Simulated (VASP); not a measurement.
Wanted: the native input for a VASP 6.6.1 run.

```
Task                   : single point
Functional             : PBE
Potentials or basis    : VASP PAW PBE potentials, release 64 (Hg)
Cutoff                 : 500 eV
k mesh                 : 6 × 4 × 4
Occupations            : gaussian, width 0.1 eV
Spin                   : no spin polarisation
Dipole correction      : no
Further INCAR settings : ALGO = Normal; EDIFF = 1e-06; NBANDS = 19
```

The structure of Hg lies in POSCAR:

```
Hg
1.0
    3.7003466840      0.0000000000      0.0000000000
    0.0000000000      3.9672997892      0.0000000000
    0.0000000000      0.0000000000      4.2275869400
Hg
2
Direct
    0.0000000000      0.0000000000      0.2505963148
    0.5000000000      0.5000000000      0.7494036852
```

The cell was generated, and may not be a known phase.

These files were run (other wordings do the same):

INCAR

```
  PREC = Accurate
  ENCUT = 500
  EDIFF = 1E-6
  ISMEAR = 0
  SIGMA = 0.1
  LREAL = F
  LASPH = T
  NELM = 120
  ALGO = Normal
  ISIF = 2
  LWAVE = F
  LCHARG = F
  GGA = PE
  NBANDS = 19
  GGA_COMPAT = F
```

KPOINTS

```
Automatic mesh
0
Gamma
  6 4 4
```

Potentials or basis: VASP PAW PBE potentials, release 64 (Hg).

Command:

```sh
$ cat potpaw_PBE.64/Hg/POTCAR > POTCAR
$ mpirun -np 1 vasp_std > vasp.out
```

It gave:

```
Pressure               : -0.1 GPa
Band gap on the k mesh : zero (bands 12 and 13 overlap by 1.69 eV)
```

Caveat: the k points lie up to 0.40 Å⁻¹ apart, too coarse for converged energies and pressures of a metal; spin-orbit coupling is left out, which moves the levels of the heavy elements.

Wall time 29 s on 1 thread of Intel(R) Xeon(R) Platinum 8488C (Sapphire Rapids), with other jobs on the host, peak memory 0.18 GiB.
